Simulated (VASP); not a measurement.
Os:

```
Os
1.0
     4.81930    0.00000    0.00000
     0.00000    4.81930    0.00000
     0.00000    0.00000    4.81930
Os
8
Direct
  0.00000 0.00000 0.00000
  0.50000 0.50000 0.50000
  0.25000 0.00000 0.50000
  0.75000 0.00000 0.50000
  0.50000 0.25000 0.00000
  0.50000 0.75000 0.00000
  0.00000 0.50000 0.25000
  0.00000 0.50000 0.75000
```

- Program: VASP 6.6.1
- Task: relaxation of cell and atoms
- Functional: LDA
- Potentials or basis: VASP PAW LDA potentials, release 64 (Os)
- Cutoff: 600 eV
- k mesh: 5 × 5 × 5
- Occupations: fermi-dirac, width 0.1 eV
- Spin: no spin polarisation

At the start: pressure 6.8 GPa; volume 13.99 Å³/atom.

Task: Where does the relaxation end?

Result: Over 4 steps the energy falls by 4.7 meV/atom and the volume is 14.22 Å³/atom (+1.6 %); space group Pm-3n (No. 223, to 0.1 Å) before and after.

The path:
```tsv
step	energy change (eV)	largest force (eV/Å)	pressure (GPa)	volume (Å³)
1	0.0000	0.0000	6.81	111.93
2	0.6078	0.0000	-23.87	121.84
3	-0.0377	0.0000	-0.22	113.80
4	-0.0378	0.0000	-0.01	113.74
```

Final structure:
```yaml
crystal:
  lattice:
    - [4.84510, 0.00000, 0.00000]
    - [0.00000, 4.84510, 0.00000]
    - [0.00000, 0.00000, 4.84510]
  atoms:
    - { symbol: Os, position: [0.00000, 0.00000, 0.00000] }
    - { symbol: Os, position: [0.50000, 0.50000, 0.50000] }
    - { symbol: Os, position: [0.25000, 0.00000, 0.50000] }
    - { symbol: Os, position: [0.75000, 0.00000, 0.50000] }
    - { symbol: Os, position: [0.50000, 0.25000, 0.00000] }
    - { symbol: Os, position: [0.50000, 0.75000, 0.00000] }
    - { symbol: Os, position: [0.00000, 0.50000, 0.25000] }
    - { symbol: Os, position: [0.00000, 0.50000, 0.75000] }
```

Cost: the LDA cell relaxation behind this (8 atoms in its input) took 3 min on one MPI rank of Intel Xeon (Emerald Rapids). Launch command: `mpirun -np 1 vasp_std > vasp.out`. The host was shared with other jobs, which can slow a run.
